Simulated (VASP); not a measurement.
# NaSnBr3 (Pm-3m) in VASP: a series of runs

NaSnBr3 is run at these levels: PBE; tasks: single point.

All numbers are computed with VASP 6.6.1; they aren't measurements. Logs are shortened: lines on timing, memory, paths and dates and some standing lists are left out, and cuts for length are marked.

## 1. The cell of the first run

The structure is cubic, space group Pm-3m (No. 221). The conventional cell has a = 5.901 Å, b = 5.901 Å, c = 5.901 Å, α = 90.00°, β = 90.00°, γ = 90.00°. Na (site symmetry m-3m) has 12 Br at 4.17 Å and 8 Sn at 5.11 Å within 5.5 Å. Sn (site symmetry m-3m) has 6 Br at 2.95 Å within 3.9 Å. Within 3.9 Å of Br (site symmetry 4/mmm) lie 2 Sn at 2.95 Å.

## 2. Single point, PBE (41.09 Å³/atom)

File INCAR:

```
SYSTEM = NaSnBr3
ALGO     = Normal         ! electronic algorithm
EDIFF    = 1E-7           ! SCF threshold, eV
ENCUT    = 520            ! plane-wave cutoff, eV
GGA      = PE             ! functional
ISIF     = 2              ! what is computed and relaxed
ISMEAR   = 0              ! smearing method
LASPH    = .TRUE.         ! aspherical terms in the spheres
LCHARG   = .FALSE.        ! write CHGCAR
LREAL    = .FALSE.        ! projectors in reciprocal space
LWAVE    = .FALSE.        ! write WAVECAR
NBANDS   = 29             ! bands
NELM     = 60             ! most SCF steps
PREC     = Accurate       ! precision mode
SIGMA    = 0.01           ! smearing width, eV
```

File KPOINTS:

```
k-points
0
G
  4 4 4
  0 0 0
```

File POSCAR:

```
NaSnBr3
1.0
    5.9005698075      0.0000000000      0.0000000000
    0.0000000000      5.9005698075      0.0000000000
    0.0000000000      0.0000000000      5.9005698075
Na Sn Br
1 1 3
Direct
    0.0000000000      0.0000000000      0.0000000000
    0.5000000000      0.5000000000      0.5000000000
    0.5000000000      0.5000000000      0.0000000000
    0.5000000000      0.0000000000      0.5000000000
    0.0000000000      0.5000000000      0.5000000000
```

Potentials or basis: VASP PAW PBE potentials, release 64 (Na_pv, Sn_d, Br).

Launch:

```sh
$ cat potpaw_PBE.64/Na_pv/POTCAR potpaw_PBE.64/Sn_d/POTCAR potpaw_PBE.64/Br/POTCAR > POTCAR
$ mpirun -np 1 vasp_std > vasp.out
```

OUTCAR:

```text
SYSTEM = NaSnBr3
   EDIFF = 1E-7
   ENCUT = 520
   GGA = PE
   ISIF = 2
   ISMEAR = 0
   LASPH = .TRUE.
   LREAL = .FALSE.
   NELM = 60
   PREC = Accurate

 ion  position               nearest neighbor table
   1  0.000  0.000  0.000-
   2  0.500  0.500  0.500-   3 2.95   4 2.95   5 2.95   3 2.95   4 2.95   5 2.95
   3  0.500  0.500  0.000-   2 2.95   2 2.95
   4  0.500  0.000  0.500-   2 2.95   2 2.95
   5  0.000  0.500  0.500-   2 2.95   2 2.95

  LATTYP: Found a simple cubic cell.
 ALAT       =     5.9005698075

  Lattice vectors:

 A1 = (   5.9005698075,   0.0000000000,   0.0000000000)
 A2 = (   0.0000000000,   5.9005698075,   0.0000000000)
 A3 = (   0.0000000000,   0.0000000000,   5.9005698075)

Analysis of symmetry for initial positions (statically):
=====================================================================
 Subroutine PRICEL returns:
 Original cell was already a primitive cell.

 Routine SETGRP: Setting up the symmetry group for a
 simple cubic supercell.

 Subroutine GETGRP returns: Found 48 space group operations
 (whereof 48 operations were pure point group operations)
 out of a pool of 48 trial point group operations.

The static configuration has the point symmetry O_h .

Analysis of symmetry for dynamics (positions and initial velocities):
=====================================================================
 Subroutine PRICEL returns:
 Original cell was already a primitive cell.

 Routine SETGRP: Setting up the symmetry group for a
 simple cubic supercell.

 Subroutine GETGRP returns: Found 48 space group operations
 (whereof 48 operations were pure point group operations)
 out of a pool of 48 trial point group operations.

The dynamic configuration has the point symmetry O_h .

 Subroutine INISYM returns: Found 48 space group operations
 (whereof 48 operations are pure point group operations),
 and found     1 'primitive' translations

----------------------------------------------------------------------------------------

                                     Primitive cell

  volume of cell :     205.4385

  direct lattice vectors                    reciprocal lattice vectors
     5.900569808  0.000000000  0.000000000     0.169475158  0.000000000  0.000000000
     0.000000000  5.900569808  0.000000000     0.000000000  0.169475158  0.000000000
     0.000000000  0.000000000  5.900569808     0.000000000  0.000000000  0.169475158

  length of vectors
     5.900569808  5.900569808  5.900569808     0.169475158  0.169475158  0.169475158

  position of ions in fractional coordinates (direct lattice)
     0.000000000  0.000000000  0.000000000
     0.500000000  0.500000000  0.500000000
     0.500000000  0.500000000  0.000000000
     0.500000000  0.000000000  0.500000000
     0.000000000  0.500000000  0.500000000

  ion indices of the primitive-cell ions
   primitive index   ion index
                 1           1
                 2           2
                 3           3
                 4           4
                 5           5

----------------------------------------------------------------------------------------

 KPOINTS: k-points

Automatic generation of k-mesh.
 Grid dimensions read from file:
 generate k-points for:    4    4    4

 Generating k-lattice:

  Cartesian coordinates                     Fractional coordinates (reciprocal lattice)
     0.042368789  0.000000000  0.000000000     0.250000000  0.000000000  0.000000000
     0.000000000  0.042368789  0.000000000     0.000000000  0.250000000  0.000000000
     0.000000000  0.000000000  0.042368789     0.000000000  0.000000000  0.250000000

  Length of vectors
     0.042368789  0.042368789  0.042368789

  Shift w.r.t. Gamma in fractional coordinates (k-lattice)
     0.000000000  0.000000000  0.000000000

 Subroutine IBZKPT returns following result:
 ===========================================

 Found     10 irreducible k-points:

 Following reciprocal coordinates:
            Coordinates               Weight
  0.000000  0.000000  0.000000      1.000000
  0.250000  0.000000  0.000000      6.000000
  0.500000  0.000000  0.000000      3.000000
  0.250000  0.250000  0.000000     12.000000
  0.500000  0.250000  0.000000     12.000000
  0.500000  0.500000  0.000000      3.000000
  0.250000  0.250000  0.250000      8.000000
  0.500000  0.250000  0.250000     12.000000
  0.500000  0.500000  0.250000      6.000000
  0.500000  0.500000  0.500000      1.000000
   k-points           NKPTS =     10   k-points in BZ     NKDIM =     10   number of bands    NBANDS=     29
   number of dos      NEDOS =    301   number of ions     NIONS =      5
   total plane-waves  NPLWV = 110592
   dimension x,y,z NGX =    48 NGY =   48 NGZ =   48
   dimension x,y,z NGXF=    96 NGYF=   96 NGZF=   96
   ions per type =               1   1   3
   NGX,Y,Z   is equivalent  to a cutoff of  13.52, 13.52, 13.52 a.u.
   NGXF,Y,Z  is equivalent  to a cutoff of  27.05, 27.05, 27.05 a.u.
 SYSTEM =  NaSnBr3
   PREC   = accura    normal or accurate (medium, high low for compatibility)
   ISTART =      0    job   : 0-new  1-cont  2-samecut
   ICHARG =      2    charge: 1-file 2-atom 10-const
   ISPIN  =      1    spin polarized calculation?
   LNONCOLLINEAR =      F non collinear calculations
   LSORBIT =      F    spin-orbit coupling
   LASPH  =      T    aspherical Exc in radial PAW
   ENCUT  =  520.0 eV  38.22 Ry    6.18 a.u.  10.97 10.97 10.97*2*pi/ulx,y,z
   NELM   =     60;   NELMIN=  2; NELMDL= -5     # of ELM steps
   EDIFF  = 0.1E-06   stopping-criterion for ELM
   LREAL  =      F    real-space projection
   EDIFFG = 0.1E-05   stopping-criterion for IOM
   NSW    =      0    number of steps for IOM
   IBRION =     -1    ionic relax: 0-MD 1-quasi-New 2-CG
   NFREE  =      0    steps in history (QN), initial steepest desc. (CG)
   ISIF   =      2    stress and relaxation
   ISYM   =      2    0-nonsym 1-usesym 2-fastsym
   POTIM  = 0.5000    time-step for ionic-motion
   TEBEG  =    0.0;   TEEND  =   0.0 temperature during run
   PSTRESS=    0.0 pullay stress
   NELECT =      42.0000    total number of electrons
   NUPDOWN=      -1.0000    fix difference up-down
   EMIN   =  10.00;   EMAX   =-10.00  energy-range for DOS
   EFERMI =   0.00;   METHOD = LEGACY
   ISMEAR =     0;   SIGMA  =   0.01  broadening in eV -4-tet -1-fermi 0-gaus
   EFERMI_NEDOS =   21; number of points for ismear=-14 and -15
   IALGO  =     38    algorithm
   IMIX   =      4    mixing-type and parameters
     AMIX     =   0.40;   BMIX     =  1.00
     AMIX_MAG =   1.60;   BMIX_MAG =  1.00
  volume/ion in A,a.u.               =      41.09       277.27
  Fermi-wavevector in a.u.,A,eV,Ry     =   0.964415  1.822480 12.654729  0.930096
  Thomas-Fermi vector in A             =   2.094044
   LORBIT       =      0    0 simple, 1 ext, 2 COOP (PROOUT), +10 PAW based schemes
   GGA     = PE    functional components
   LHFCALC =     F    Hartree Fock is set to
   AEXX    =    0.0000 exact exchange contribution
   IVDW    =     0    specifies the selected vdW correction
   LEPSILON=     F    determine dielectric tensor
   LRPA    =     F    only Hartree local field effects (RPA)
 non-spin polarized calculation
 Gauss-broadening in eV      SIGMA  =   0.01
  energy-cutoff  :      520.00
  volume of cell :      205.44
 maximum number of plane-waves:      5552
 NGX is ok and might be reduce to    48

 number of electron      42.0000003 magnetization

 Free energy of the ion-electron system (eV)
  ---------------------------------------------------
  ext. energy  EPLUGINS =         0.00000000
  ---------------------------------------------------
  free energy    TOTEN  =       -14.68180693 eV

  energy without entropy =      -14.68180693  energy(sigma->0) =      -14.68180693

 E-fermi :   1.3417     XC(G=0):  -6.8498

 val. band max:        1.2573863262   @ k =   0.5000   0.5000   0.5000
 cond. band min:       1.9469135795   @ k =   0.5000   0.5000   0.5000
 fundamental gap:      0.6895272533
 Fermi energy:         1.3416761280

 k-point     1 :       0.0000    0.0000    0.0000
  band No.  band energies     occupation
      1     -25.0329      2.00000
      2     -25.0329      2.00000
      3     -25.0329      2.00000
      4     -20.8326      2.00000
      5     -20.8326      2.00000
      6     -20.8116      2.00000
[... 21 lines left out ...]
     28       6.3413      0.00000
     29       6.3413      0.00000

 k-point     2 :       0.2500    0.0000    0.0000
  band No.  band energies     occupation
      1     -25.0330      2.00000
      2     -25.0329      2.00000
      3     -25.0329      2.00000
      4     -20.8326      2.00000
      5     -20.8302      2.00000
      6     -20.8117      2.00000
[... 21 lines left out ...]
     28       6.4387      0.00000
     29       6.5132      0.00000

 k-point     3 :       0.5000    0.0000    0.0000
  band No.  band energies     occupation
      1     -25.0330      2.00000
      2     -25.0329      2.00000
      3     -25.0329      2.00000
      4     -20.8326      2.00000
      5     -20.8278      2.00000
      6     -20.8117      2.00000
[... 21 lines left out ...]
     28       6.2477      0.00000
     29       6.7592      0.00000

 k-point     4 :       0.2500    0.2500    0.0000
  band No.  band energies     occupation
      1     -25.0330      2.00000
      2     -25.0330      2.00000
      3     -25.0329      2.00000
      4     -20.8314      2.00000
      5     -20.8290      2.00000
      6     -20.8118      2.00000
[... 21 lines left out ...]
     28       6.2154      0.00000
     29       6.9692      0.00000

 k-point     5 :       0.5000    0.2500    0.0000
  band No.  band energies     occupation
      1     -25.0330      2.00000
      2     -25.0330      2.00000
      3     -25.0329      2.00000
      4     -20.8311      2.00000
      5     -20.8269      2.00000
      6     -20.8118      2.00000
[... 21 lines left out ...]
     28       5.9955      0.00000
     29       7.4518      0.00000

 k-point     6 :       0.5000    0.5000    0.0000
  band No.  band energies     occupation
      1     -25.0330      2.00000
      2     -25.0330      2.00000
      3     -25.0329      2.00000
      4     -20.8302      2.00000
      5     -20.8254      2.00000
      6     -20.8119      2.00000
[... 21 lines left out ...]
     28       5.7843      0.00000
     29       7.7475      0.00000

 k-point     7 :       0.2500    0.2500    0.2500
  band No.  band energies     occupation
      1     -25.0330      2.00000
      2     -25.0330      2.00000
      3     -25.0330      2.00000
      4     -20.8290      2.00000
      5     -20.8290      2.00000
      6     -20.8117      2.00000
[... 21 lines left out ...]
     28       6.0810      0.00000
     29       7.3388      0.00000

 k-point     8 :       0.5000    0.2500    0.2500
  band No.  band energies     occupation
      1     -25.0330      2.00000
      2     -25.0330      2.00000
      3     -25.0330      2.00000
      4     -20.8290      2.00000
      5     -20.8266      2.00000
      6     -20.8118      2.00000
[... 21 lines left out ...]
     28       6.4411      0.00000
     29       7.8702      0.00000

 k-point     9 :       0.5000    0.5000    0.2500
  band No.  band energies     occupation
      1     -25.0330      2.00000
      2     -25.0330      2.00000
      3     -25.0330      2.00000
      4     -20.8278      2.00000
      5     -20.8254      2.00000
      6     -20.8119      2.00000
[... 21 lines left out ...]
     28       6.2432      0.00000
     29       7.7757      0.00000

 k-point    10 :       0.5000    0.5000    0.5000
  band No.  band energies     occupation
      1     -25.0330      2.00000
      2     -25.0330      2.00000
      3     -25.0330      2.00000
      4     -20.8254      2.00000
      5     -20.8254      2.00000
      6     -20.8119      2.00000
[... 21 lines left out ...]
     28       6.5875      0.00000
     29       7.5018      0.00000

------------------------ aborting loop because EDIFF is reached ----------------------------------------

  FORCE on cell =-STRESS in cart. coord.  units (eV):
  Direction    XX          YY          ZZ          XY          YZ          ZX
  --------------------------------------------------------------------------------------
  -------------------------------------------------------------------------------------
  Total       -0.6625914     -0.6625914     -0.6625914      0.0000000     -0.0000000      0.0000000
  in kB       -5.1674293     -5.1674293     -5.1674293      0.0000000     -0.0000000      0.0000000
  external PRESSURE =      -5.1674293 kB  Pullay stress =       0.0000000 kB

 VOLUME and BASIS-vectors are now :
 -----------------------------------------------------------------------------
  energy-cutoff  :      520.00
  volume of cell :      205.44
      direct lattice vectors                 reciprocal lattice vectors
     5.900569808  0.000000000  0.000000000     0.169475158  0.000000000  0.000000000
     0.000000000  5.900569808  0.000000000     0.000000000  0.169475158  0.000000000
     0.000000000  0.000000000  5.900569808     0.000000000  0.000000000  0.169475158

 POSITION                                       TOTAL-FORCE (eV/Angst)
 -----------------------------------------------------------------------------------
      0.00000      0.00000      0.00000         0.000000      0.000000      0.000000
      2.95028      2.95028      2.95028         0.000000      0.000000      0.000000
      2.95028      2.95028      0.00000         0.000000      0.000000      0.000000
      2.95028      0.00000      2.95028         0.000000      0.000000      0.000000
      0.00000      2.95028      2.95028         0.000000      0.000000      0.000000
 -----------------------------------------------------------------------------------
    total drift:                                0.000000     -0.000000     -0.000000

  FREE ENERGIE OF THE ION-ELECTRON SYSTEM (eV)
  ---------------------------------------------------
  free  energy   TOTEN  =       -14.6818069301 eV

  energy  without entropy=      -14.6818069301  energy(sigma->0) =      -14.68180693
```

It took 81 s on 1 thread of Intel Xeon 6975P-C (Granite Rapids), shared host; peak memory 0.34 GiB.

Results:

```yaml
Free_energy: -14.6818 eV
Pressure: -0.5 GPa
Band_gap_on_the_k_mesh: 0.69 eV
```

Caveat: semilocal functionals underestimate gaps, and a narrow one can read as zero; spin-orbit coupling is left out, which moves the levels of the heavy elements. A k mesh can miss the band edges.

## 3. Single point, PBE

This run uses another cell than the first one, of 38.98 Å³/atom.

File INCAR:

```
PREC     = Accurate       # precision mode
ENCUT    = 520            # plane-wave cutoff, eV
EDIFF    = 1E-6           # SCF threshold, eV
ISMEAR   = 0              # smearing method
SIGMA    = 0.01           # smearing width, eV
LREAL    = F              # projectors in reciprocal space
LASPH    = T              # aspherical terms in the spheres
NELM     = 60             # most SCF steps
ALGO     = Normal         # electronic algorithm
ISIF     = 2              # what is computed and relaxed
LWAVE    = F              # write WAVECAR
LCHARG   = F              # write CHGCAR
GGA      = PE             # functional
NBANDS   = 29             # bands
```

File KPOINTS:

```
regular mesh
0
Gamma
  4 4 4
```

Edit POSCAR of step 2 so:

```diff
@@ -2,5 +2,5 @@
 1.0
-    5.9005698075      0.0000000000      0.0000000000
-    0.0000000000      5.9005698075      0.0000000000
-    0.0000000000      0.0000000000      5.9005698075
+    5.7981200091      0.0000000000      0.0000000000
+    0.0000000000      5.7981200091      0.0000000000
+    0.0000000000      0.0000000000      5.7981200091
 Na Sn Br
```

Potentials or basis: VASP PAW PBE potentials, release 64 (Na_pv, Sn_d, Br).

Launch:

```sh
$ cat potpaw_PBE.64/Na_pv/POTCAR potpaw_PBE.64/Sn_d/POTCAR potpaw_PBE.64/Br/POTCAR > POTCAR
$ mpirun -np 1 vasp_std > vasp.out
```

It took 58 s on 1 thread of Intel Xeon (Emerald Rapids), shared host; peak memory 0.34 GiB.

The run converged. Its results:

```
Free energy            : -14.6830 eV
Pressure               : 0.5 GPa
Band gap on the k mesh : 0.42 eV
```

Levels at points of the mesh, in eV from the valence-band top:
```csv
k point,band 19,band 20,band 21,band 22,band 23,band 24
"(0.00, 0.00, 0.00)",-3.12,-3.12,-3.12,0.52,4.48,4.48
"(0.50, 0.00, 0.00)",-3.13,-3.13,-2.09,1.36,1.84,2.79
"(0.50, 0.50, 0.00)",-3.39,-2.66,-1.01,0.94,0.94,2.03
"(0.50, 0.50, 0.50)",-2.65,-2.65,0.00,0.42,0.42,0.42
```

Caveat: semilocal functionals underestimate gaps, and a narrow one can read as zero; spin-orbit coupling is left out, which moves the levels of the heavy elements.
